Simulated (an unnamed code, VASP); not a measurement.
CaO: VASP beside the unnamed code

```
CELL_PARAMETERS angstrom
0.00000 2.45350 2.45350
2.45350 0.00000 2.45350
2.45350 2.45350 0.00000
ATOMIC_POSITIONS crystal
Ca 0.00000 0.00000 0.00000
O 0.50000 0.50000 0.50000
```

Alike in both runs: task single point; functional LDA; k mesh 6 × 6 × 6; occupations gaussian, width 0.1 eV; no spin polarisation.

```csv
,VASP,unnamed code
version,VASP 6.6.1,unnamed code
potentials or method,"VASP PAW LDA potentials, release 64 (Ca_sv, O), cutoff 600 eV","scalar-relativistic, plane waves, PAW"
valence electrons in the cell,16,16
```

|  | VASP | unnamed code | unnamed code less VASP |
| --- | --- | --- | --- |
| gap on the k mesh at the Fermi level (eV) | 3.48 | 3.50 | +0.023 |
| least direct gap on the mesh (eV) | 3.87 | 3.89 | +0.024 |
| pressure (GPa) | -11.7 | -12.2 | -0.51 |

LDA's correlation is that of Perdew and Zunger in VASP and of Perdew and Wang (1992) in the unnamed code.

Cost of the runs:

|  | VASP | unnamed code |
| --- | --- | --- |
| wall time | not given | 0.31 s |
| run on | 1 core | 2 threads |
| processor | AMD EPYC 7R13 | Intel Xeon 6975P-C (Granite Rapids) |
| launch command | `mpirun -np 1 vasp_std > vasp.out` | `dft run input.yaml --threads 2 --pin off --max-ram 6144MiB --backend cpu --events-out ev --progress --plain --runs-dir out` |

Each time is that of a single run on a shared host, so it is rough. A run may also have computed things that aren't shown. The unnamed code was a development build. These times show the scale of the cost.
